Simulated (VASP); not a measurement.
Runs of VASP 6.6.1 on GaP. The structure is that of space group F-43m (No. 216), or close to it. The cells are those of the table. 

```csv
cell,gap on the mesh (eV),pressure (GPa),largest force (eV/Å)
"a = 3.966, b = 3.893, c = 3.893 Å, angles 58.8, 59.4, 59.4°, 2 atoms",(b),0.2,(a)
"a = 3.776, b = 3.894, c = 3.894 Å, angles 62.0, 61.0, 61.0°, 2 atoms",1.24,(d),0.40
"a = 3.995, b = 3.893, c = 3.893 Å, angles 58.3, 59.1, 59.1°, 2 atoms",1.29,0.3,0.35
"a = 3.936, b = 3.893, c = 3.893 Å, angles 59.3, 59.6, 59.6°, 2 atoms",1.46,0.0,0.15
"a = 3.907, b = 3.893, c = 3.893 Å, angles 59.8, 59.9, 59.9°, 2 atoms",1.54,0.0,0.05
"a = 3.922, b = 3.893, c = 3.893 Å, angles 59.5, 59.8, 59.8°, 2 atoms",1.50,0.0,0.10
"a = 3.834, b = 3.893, c = 3.893 Å, angles 61.0, 60.5, 60.5°, 2 atoms",1.41,0.1,0.20
"a = 3.980, b = 3.893, c = 3.893 Å, angles 58.5, 59.3, 59.3°, 2 atoms",1.33,0.2,(c)
```

Alike in all rows: task single point; level PBE; potentials or basis VASP PAW PBE potentials, release 64 (Ga_d, P); no spin polarisation; k mesh 8 × 8 × 8; cutoff (eV) 500; smearing gaussian 0.05 eV.

Question: Estimate the missing entries.

Answer: (a) 0.25; (b) 1.37; (c) 0.30; (d) 0.4.

A k mesh can miss the band edges, and the runs leave out spin-orbit coupling on Ga.

Run times: 8 timed runs behind this (PBE single point; inputs of 2 atoms) took 79 to 88 s of wall time each (median 84 s), on one MPI rank of Intel Xeon 8259CL. Launch command: `mpirun -np 1 vasp_std > vasp.out`. The hosts were shared with other jobs, which can slow a run.
